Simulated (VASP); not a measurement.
# NbH2 in VASP: further runs

Runs on NbH2. Level: r2SCAN. Tasks: electric field gradients.

All numbers are computed with VASP 6.6.1; they aren't measurements. Logs are shortened: lines on timing, memory, paths and dates and some standing lists are left out, and cuts for length are marked.

## Step 1: The cell of the first run

Symmetry: Fm-3m, No. 225, cubic system. Conventional cell: a = 4.569 Å, b = 4.569 Å, c = 4.569 Å, α = 90.00°, β = 90.00°, γ = 90.00°. Within 2.6 Å of Nb (site symmetry m-3m) lie 8 H at 1.98 Å. Within 2.6 Å of H (site symmetry -43m) lie 4 Nb at 1.98 Å and 6 H at 2.28 Å.

## Step 2: Electric field gradients, r2SCAN

The input, POSCAR:

```
NbH2
1.0
    0.0000000000      2.2845582332      2.2845582332
    2.2845582332      0.0000000000      2.2845582332
    2.2845582332      2.2845582332      0.0000000000
Nb H
1 2
Direct
    0.0000000000      0.0000000000      0.0000000000
    0.2500000000      0.2500000000      0.2500000000
    0.7500000000      0.7500000000      0.7500000000
```

The input, INCAR.step1:

```
PREC = Accurate ; ENCUT = 520
ISMEAR = -1 ; SIGMA = 0.05
LREAL = F ; LASPH = T
NELM = 100 ; NBANDS = 14
GGA = PE ; ALGO = Normal
EDIFF = 1E-4 ; LWAVE = T
LCHARG = F
```

The input, INCAR.step2:

```
PREC = Accurate ; ENCUT = 520
EDIFF = 1E-8 ; ISMEAR = -1
SIGMA = 0.05 ; LREAL = F
LASPH = T ; NELM = 100
ALGO = Normal ; ISIF = 2
LWAVE = F ; LCHARG = F
METAGGA = R2SCAN ; LMIXTAU = T
LEFG = T ; NBANDS = 14
ISTART = 1
```

The input, KPOINTS:

```
regular mesh
0
Gamma
  10 10 10
```

Potentials or basis: VASP PAW PBE potentials, release 64 (Nb_sv, H).

The run is started by

```
> cat potpaw_PBE.64/Nb_sv/POTCAR potpaw_PBE.64/H/POTCAR > POTCAR
> cp INCAR.step1 INCAR
> mpirun -np 1 vasp_std > vasp.out
> cp INCAR.step2 INCAR
> mpirun -np 1 vasp_std > vasp.out
```

OUTCAR:

```text
PREC = Accurate
   ENCUT = 520
   EDIFF = 1E-8
   ISMEAR = -1
   LREAL = F
   LASPH = T
   NELM = 100
   ISIF = 2
   METAGGA = R2SCAN
   ISTART = 1

 ion  position               nearest neighbor table
   1  0.000  0.000  0.000-
   2  0.250  0.250  0.250-
   3  0.750  0.750  0.750-

  LATTYP: Found a face centered cubic cell.
 ALAT       =     4.5691164664

  Lattice vectors:

 A1 = (   0.0000000000,   2.2845582332,   2.2845582332)
 A2 = (   2.2845582332,   0.0000000000,   2.2845582332)
 A3 = (   2.2845582332,   2.2845582332,   0.0000000000)

Analysis of symmetry for initial positions (statically):
=====================================================================
 Subroutine PRICEL returns:
 Original cell was already a primitive cell.

 Routine SETGRP: Setting up the symmetry group for a
 face centered cubic supercell.

 Subroutine GETGRP returns: Found 48 space group operations
 (whereof 48 operations were pure point group operations)
 out of a pool of 48 trial point group operations.

The static configuration has the point symmetry O_h .

Analysis of symmetry for dynamics (positions and initial velocities):
=====================================================================
 Subroutine PRICEL returns:
 Original cell was already a primitive cell.

 Routine SETGRP: Setting up the symmetry group for a
 face centered cubic supercell.

 Subroutine GETGRP returns: Found 48 space group operations
 (whereof 48 operations were pure point group operations)
 out of a pool of 48 trial point group operations.

The dynamic configuration has the point symmetry O_h .

 Subroutine INISYM returns: Found 48 space group operations
 (whereof 48 operations are pure point group operations),
 and found     1 'primitive' translations

----------------------------------------------------------------------------------------

                                     Primitive cell

  volume of cell :      23.8472

  direct lattice vectors                    reciprocal lattice vectors
     0.000000000  2.284558233  2.284558233    -0.218860694  0.218860694  0.218860694
     2.284558233  0.000000000  2.284558233     0.218860694 -0.218860694  0.218860694
     2.284558233  2.284558233  0.000000000     0.218860694  0.218860694 -0.218860694

  length of vectors
     3.230853237  3.230853237  3.230853237     0.379077841  0.379077841  0.379077841

  position of ions in fractional coordinates (direct lattice)
     0.000000000  0.000000000  0.000000000
     0.250000000  0.250000000  0.250000000
     0.750000000  0.750000000  0.750000000

  ion indices of the primitive-cell ions
   primitive index   ion index
                 1           1
                 2           2
                 3           3

----------------------------------------------------------------------------------------

 KPOINTS: regular mesh

Automatic generation of k-mesh.
 Grid dimensions read from file:
 generate k-points for:   10   10   10

 Generating k-lattice:

  Cartesian coordinates                     Fractional coordinates (reciprocal lattice)
    -0.021886069  0.021886069  0.021886069     0.100000000  0.000000000  0.000000000
     0.021886069 -0.021886069  0.021886069     0.000000000  0.100000000  0.000000000
     0.021886069  0.021886069 -0.021886069     0.000000000  0.000000000  0.100000000

  Length of vectors
     0.037907784  0.037907784  0.037907784

  Shift w.r.t. Gamma in fractional coordinates (k-lattice)
     0.000000000  0.000000000  0.000000000

 Subroutine IBZKPT returns following result:
 ===========================================

 Found     47 irreducible k-points:

 Following reciprocal coordinates:
[... 36 lines left out ...]
   ISTART =      1    job   : 0-new  1-cont  2-samecut
   ICHARG =      0    charge: 1-file 2-atom 10-const
   ISPIN  =      1    spin polarized calculation?
   LNONCOLLINEAR =      F non collinear calculations
   LSORBIT =      F    spin-orbit coupling
   LASPH  =      T    aspherical Exc in radial PAW
   ENCUT  =  520.0 eV  38.22 Ry    6.18 a.u.   6.01  6.01  6.01*2*pi/ulx,y,z
   NELM   =    100;   NELMIN=  2; NELMDL=  0     # of ELM steps
   EDIFF  = 0.1E-07   stopping-criterion for ELM
   LREAL  =      F    real-space projection
   EDIFFG = 0.1E-06   stopping-criterion for IOM
   NSW    =      0    number of steps for IOM
   IBRION =     -1    ionic relax: 0-MD 1-quasi-New 2-CG
   NFREE  =      0    steps in history (QN), initial steepest desc. (CG)
   ISIF   =      2    stress and relaxation
   ISYM   =      2    0-nonsym 1-usesym 2-fastsym
   POTIM  = 0.5000    time-step for ionic-motion
   TEBEG  =    0.0;   TEEND  =   0.0 temperature during run
   PSTRESS=    0.0 pullay stress
   NELECT =      15.0000    total number of electrons
   NUPDOWN=      -1.0000    fix difference up-down
   EMIN   =  10.00;   EMAX   =-10.00  energy-range for DOS
   EFERMI =   0.00;   METHOD = LEGACY
   ISMEAR =    -1;   SIGMA  =   0.05  broadening in eV -4-tet -1-fermi 0-gaus
   EFERMI_NEDOS =   21; number of points for ismear=-14 and -15
   IALGO  =     38    algorithm
   IMIX   =      4    mixing-type and parameters
     AMIX     =   0.40;   BMIX     =  1.00
     AMIX_MAG =   1.60;   BMIX_MAG =  1.00
  volume/ion in A,a.u.               =       7.95        53.64
  Fermi-wavevector in a.u.,A,eV,Ry     =   1.402683  2.650687 26.769748  1.967521
  Thomas-Fermi vector in A             =   2.525421
   LORBIT       =      0    0 simple, 1 ext, 2 COOP (PROOUT), +10 PAW based schemes
   METAGGA = R2SCAN    functional components
   LHFCALC =     F    Hartree Fock is set to
   AEXX    =    0.0000 exact exchange contribution
   IVDW    =     0    specifies the selected vdW correction
   LEPSILON=     F    determine dielectric tensor
   LRPA    =     F    only Hartree local field effects (RPA)
 non-spin polarized calculation
  energy-cutoff  :      520.00
  volume of cell :       23.85
 maximum number of plane-waves:       656
   NGX = 13   NGY = 13   NGZ = 13

 number of electron      15.0000001 magnetization

 Free energy of the ion-electron system (eV)
  ---------------------------------------------------
  ext. energy  EPLUGINS =         0.00000000
  ---------------------------------------------------
  free energy    TOTEN  =       -32.57565669 eV

  energy without entropy =      -32.57088612  energy(sigma->0) =      -32.57327141

 E-fermi :  10.0052     XC(G=0): -12.9168

 val. band max:        9.9798727630   @ k =  -0.2000   0.2000   0.0000
 cond. band min:      10.1779449327   @ k =  -0.2000   0.2000   0.0000
 fundamental gap:      0.1980721697
 Fermi energy:        10.0052356804

 k-point     1 :       0.0000    0.0000    0.0000
  band No.  band energies     occupation
      1     -47.3293      2.00000
      2     -22.3772      2.00000
      3     -22.3772      2.00000
      4     -22.3772      2.00000
      5      -1.3049      2.00000
      6       8.4956      2.00000
      7       8.6245      2.00000
      8       8.6245      2.00000
      9       8.6245      2.00000
     10      11.3408      0.00000
     11      11.3408      0.00000
     12      22.8158      0.00000
     13      24.0860      0.00000
     14      24.0860      0.00000
[... 377 lines left out ...]
      1     -47.2324      2.00000
      2     -22.9419      2.00000
      3     -22.5836      2.00000
      4     -22.5587      2.00000
      5       2.4456      2.00000
      6       2.7448      2.00000
      7       7.2404      2.00000
      8      11.0310      0.00000
      9      11.6304      0.00000
     10      12.6970      0.00000
     11      17.9534      0.00000
     12      19.4443      0.00000
     13      20.0284      0.00000
     14      20.2778      0.00000

 [... further k-points ...]

------------------------ aborting loop because EDIFF is reached ----------------------------------------

  FORCE on cell =-STRESS in cart. coord.  units (eV):
  Direction    XX          YY          ZZ          XY          YZ          ZX
  --------------------------------------------------------------------------------------
  -------------------------------------------------------------------------------------
  Total       -0.4453921     -0.4453921     -0.4453921     -0.0000000      0.0000000     -0.0000000
  in kB      -29.9237789    -29.9237789    -29.9237789     -0.0000000      0.0000000     -0.0000000
  external PRESSURE =     -29.9237789 kB  Pullay stress =       0.0000000 kB

 VOLUME and BASIS-vectors are now :
 -----------------------------------------------------------------------------
  energy-cutoff  :      520.00
  volume of cell :       23.85
      direct lattice vectors                 reciprocal lattice vectors
     0.000000000  2.284558233  2.284558233    -0.218860694  0.218860694  0.218860694
     2.284558233  0.000000000  2.284558233     0.218860694 -0.218860694  0.218860694
     2.284558233  2.284558233  0.000000000     0.218860694  0.218860694 -0.218860694

 POSITION                                       TOTAL-FORCE (eV/Angst)
 -----------------------------------------------------------------------------------
      0.00000      0.00000      0.00000        -0.000000     -0.000000      0.000000
      1.14228      1.14228      1.14228         0.000000      0.000000     -0.000000
      3.42684      3.42684      3.42684        -0.000000     -0.000000     -0.000000
 -----------------------------------------------------------------------------------
    total drift:                               -0.000000      0.000000     -0.000000

  FREE ENERGIE OF THE ION-ELECTRON SYSTEM (eV)
  ---------------------------------------------------
  free  energy   TOTEN  =       -32.5756566892 eV

  energy  without entropy=      -32.5708861249  energy(sigma->0) =      -32.57327141

 Electric field gradients (V/A^2)
---------------------------------------------------------------------
 ion       V_xx      V_yy      V_zz      V_xy      V_xz      V_yz
---------------------------------------------------------------------
   1       0.000     0.000     0.000    -0.000    -0.000    -0.000
   2      -0.000    -0.000     0.000    -0.001    -0.001    -0.001
   3      -0.000    -0.000     0.000    -0.001    -0.001    -0.001
---------------------------------------------------------------------

 Electric field gradients after diagonalization (V/A^2)
 (convention: |V_zz| > |V_xx| > |V_yy|)
----------------------------------------------------------------------
 ion       V_xx      V_yy      V_zz     asymmetry (V_yy - V_xx)/ V_zz
----------------------------------------------------------------------
   1       0.000     0.000    -0.001       0.000
   2       0.001     0.001    -0.003       0.000
   3       0.001     0.001    -0.003       0.000
----------------------------------------------------------------------

           NMR quadrupolar parameters

 Cq : quadrupolar parameter    Cq=e*Q*V_zz/h
 eta: asymmetry parameters     (V_yy - V_xx)/ V_zz
 Q  : nuclear electric quadrupole moment in mb (millibarn)
----------------------------------------------------------------------
 ion       Cq(MHz)       eta       Q (mb)
----------------------------------------------------------------------
   1      -0.000       0.000       1.000
   2      -0.000       0.000       1.000
   3      -0.000       0.000       1.000
----------------------------------------------------------------------
```

Run time: 52 s. Hardware: 1 thread of AMD EPYC 9R45 (Zen 5), shared host; peak memory 0.12 GiB.

What came out:

| Item | Value |
| --- | --- |
| Free energy | -32.5757 eV |
| Pressure | -3.0 GPa |
| Band gap on the k mesh | zero (an odd number of electrons rules out a gap without spin polarisation) |
| Largest electric field gradient by atom | zero within the noise of the run |

Caveat: the PAW data sets were made with another functional, which shifts forces and pressure a little.

## Step 3: Electric field gradients, r2SCAN (shortest bond scaled by 0.95)

The input, POSCAR:

```
NbH2
1.0
    0.0000000000      2.2845582332      2.2845582332
    2.2845582332      0.0000000000      2.2845582332
    2.2845582332      2.2845582332      0.0000000000
Nb H
1 2
Direct
   -0.0187500000      0.0062500000      0.0062500000
    0.2687500000      0.2437500000      0.2437500000
    0.7500000000      0.7500000000      0.7500000000
```

The input, INCAR.step1:

```
SYSTEM = NbH2
  ALGO = Normal
  EDIFF = 1E-4
  ENCUT = 520
  GGA = PE
  ISMEAR = -1
  LASPH = .True.
  LCHARG = .False.
  LREAL = .False.
  LWAVE = .True.
  NBANDS = 14
  NELM = 100
  PREC = Accurate
  SIGMA = 0.05
```

The input, INCAR.step2:

```
SYSTEM = NbH2
  ALGO = Normal
  EDIFF = 1E-8
  ENCUT = 520
  ISIF = 2
  ISMEAR = -1
  ISTART = 1
  LASPH = .True.
  LCHARG = .False.
  LEFG = .True.
  LMIXTAU = .True.
  LREAL = .False.
  LWAVE = .False.
  METAGGA = R2SCAN
  NBANDS = 14
  NELM = 100
  PREC = Accurate
  SIGMA = 0.05
```

The input, KPOINTS:

```
k-points
0
Gamma
  10 10 10
  0 0 0
```

Potentials or basis: VASP PAW PBE potentials, release 64 (Nb_sv, H).

The run is started by

```
> cat potpaw_PBE.64/Nb_sv/POTCAR potpaw_PBE.64/H/POTCAR > POTCAR
> cp INCAR.step1 INCAR
> mpirun -np 1 vasp_std > vasp.out
> cp INCAR.step2 INCAR
> mpirun -np 1 vasp_std > vasp.out
```

OUTCAR:

```text
SYSTEM = NbH2
   EDIFF = 1E-8
   ENCUT = 520
   ISIF = 2
   ISMEAR = -1
   ISTART = 1
   LASPH = .True.
   LREAL = .False.
   METAGGA = R2SCAN
   NELM = 100
   PREC = Accurate

 ion  position               nearest neighbor table
   1  0.981  0.006  0.006-   2 1.88   3 1.96   3 1.96   3 1.96
   2  0.269  0.244  0.244-   1 1.88
   3  0.750  0.750  0.750-   1 1.96   1 1.96   1 1.96

  LATTYP: Found a face centered cubic cell.
 ALAT       =     4.5691164664

  Lattice vectors:

 A1 = (   0.0000000000,   2.2845582332,   2.2845582332)
 A2 = (   2.2845582332,   0.0000000000,   2.2845582332)
 A3 = (   2.2845582332,   2.2845582332,   0.0000000000)

Analysis of symmetry for initial positions (statically):
=====================================================================
 Subroutine PRICEL returns:
 Original cell was already a primitive cell.

 Routine SETGRP: Setting up the symmetry group for a
 face centered cubic supercell.
[... 602 lines left out ...]
     2.284558233  2.284558233  0.000000000     0.218860694  0.218860694 -0.218860694

 POSITION                                       TOTAL-FORCE (eV/Angst)
 -----------------------------------------------------------------------------------
      0.02856      2.25600      2.25600        -0.378373      0.378373      0.378373
      1.11372      1.17084      1.17084         0.312280     -0.312280     -0.312280
      3.42684      3.42684      3.42684         0.066093     -0.066093     -0.066093
 -----------------------------------------------------------------------------------
    total drift:                               -0.000026      0.000025      0.000025

  FREE ENERGIE OF THE ION-ELECTRON SYSTEM (eV)
  ---------------------------------------------------
  free  energy   TOTEN  =       -32.5479472974 eV

  energy  without entropy=      -32.5432756065  energy(sigma->0) =      -32.54561145

 Electric field gradients (V/A^2)
---------------------------------------------------------------------
 ion       V_xx      V_yy      V_zz      V_xy      V_xz      V_yz
---------------------------------------------------------------------
   1      -0.000     0.000     0.000     5.887     5.887    -5.888
   2       0.000    -0.000    -0.000    -1.646    -1.646     1.644
   3       0.000    -0.000    -0.000     0.644     0.644    -0.647
---------------------------------------------------------------------

 Electric field gradients after diagonalization (V/A^2)
 (convention: |V_zz| > |V_xx| > |V_yy|)
----------------------------------------------------------------------
 ion       V_xx      V_yy      V_zz     asymmetry (V_yy - V_xx)/ V_zz
----------------------------------------------------------------------
   1       5.888     5.886   -11.774       0.000
   2      -1.646    -1.644     3.290       0.001
   3       0.647     0.643    -1.291       0.003
----------------------------------------------------------------------

           NMR quadrupolar parameters

 Cq : quadrupolar parameter    Cq=e*Q*V_zz/h
 eta: asymmetry parameters     (V_yy - V_xx)/ V_zz
 Q  : nuclear electric quadrupole moment in mb (millibarn)
----------------------------------------------------------------------
 ion       Cq(MHz)       eta       Q (mb)
----------------------------------------------------------------------
   1      -0.028       0.000       1.000
   2       0.008       0.001       1.000
   3      -0.003       0.003       1.000
----------------------------------------------------------------------
```

OUTCAR.step1:

```text
SYSTEM = NbH2
   EDIFF = 1E-4
   ENCUT = 520
   GGA = PE
   ISMEAR = -1
   LASPH = .True.
   LREAL = .False.
   NELM = 100
[... 629 lines left out ...]
      0.02856      2.25600      2.25600        -0.396373      0.396373      0.396373
      1.11372      1.17084      1.17084         0.320395     -0.320395     -0.320395
      3.42684      3.42684      3.42684         0.075978     -0.075978     -0.075978
 -----------------------------------------------------------------------------------
    total drift:                                0.000760     -0.000761     -0.000761

  FREE ENERGIE OF THE ION-ELECTRON SYSTEM (eV)
  ---------------------------------------------------
  free  energy   TOTEN  =       -17.7043955995 eV

  energy  without entropy=      -17.6991640142  energy(sigma->0) =      -17.70177981
```

OSZICAR.step1:

```text
N       E                     dE             d eps       ncg     rms          rms(c)
DAV:   1     0.123319140656E+03    0.12332E+03   -0.78947E+03  3256   0.105E+03
DAV:   2    -0.137491803644E+02   -0.13707E+03   -0.13006E+03  3794   0.379E+02
DAV:   3    -0.188329426940E+02   -0.50838E+01   -0.48063E+01  4782   0.629E+01
DAV:   4    -0.191278229695E+02   -0.29488E+00   -0.29434E+00  4286   0.141E+01
DAV:   5    -0.191345973431E+02   -0.67744E-02   -0.67732E-02  4736   0.196E+00    0.924E+00
DAV:   6    -0.178562543717E+02    0.12783E+01   -0.14133E+00  5094   0.138E+01    0.286E+00
DAV:   7    -0.177060434239E+02    0.15021E+00   -0.36055E-01  5394   0.578E+00    0.787E-01
DAV:   8    -0.177041335917E+02    0.19098E-02   -0.30375E-02  4370   0.208E+00    0.281E-01
DAV:   9    -0.177044847450E+02   -0.35115E-03   -0.31986E-03  5216   0.545E-01    0.821E-02
DAV:  10    -0.177043955995E+02    0.89146E-04   -0.23502E-04  3448   0.134E-01
   1 F= -.17704396E+02 E0= -.17701780E+02  d E =-.523159E-02
```

It took 1.7 min on 1 thread of AMD EPYC 9R45 (Zen 5), shared host; peak memory 0.14 GiB.

What came out:

* Free energy: -32.5479 eV
* Pressure: -2.5 GPa
* Largest force: 0.655 eV/Å
* Band gap on the k mesh: zero (an odd number of electrons rules out a gap without spin polarisation)
* Largest electric field gradient by atom: Nb -11.8; H +3.3, -1.3 V/Å²

Forces in eV/Å, atoms in the order of the input:
```
Nb  -0.378  0.378  0.378
H    0.312 -0.312 -0.312
H    0.066 -0.066 -0.066
```

Levels at points of the mesh, in eV from the Fermi level:
```csv
k point,band 6,band 7,band 8,band 9,band 10,band 11
"(0.00, 0.00, 0.00)",-2.14,-1.36,-1.36,-0.73,1.34,1.34
"(0.50, 0.00, 0.00)",-5.51,-1.19,-1.19,2.74,2.74,5.36
"(0.00, 0.50, 0.00)",-5.41,-1.22,-1.20,2.71,2.75,5.27
"(0.50, 0.50, 0.00)",-5.56,-4.42,2.90,2.95,2.99,7.36
```

Electric field gradients, principal values (V/Å²):
```csv
atom,least,middle,greatest (by size)
1 Nb,5.886,5.888,-11.774
2 H,-1.644,-1.646,3.290
3 H,0.643,0.647,-1.291
```

Caveat: the cell differs from its parent crystal (shortest bond scaled by 0.95); without QUAD_EFG the Cq values of the log hold for a quadrupole moment of 1 mb, not for the nuclei; the PAW data sets were made with another functional, which shifts forces and pressure a little.
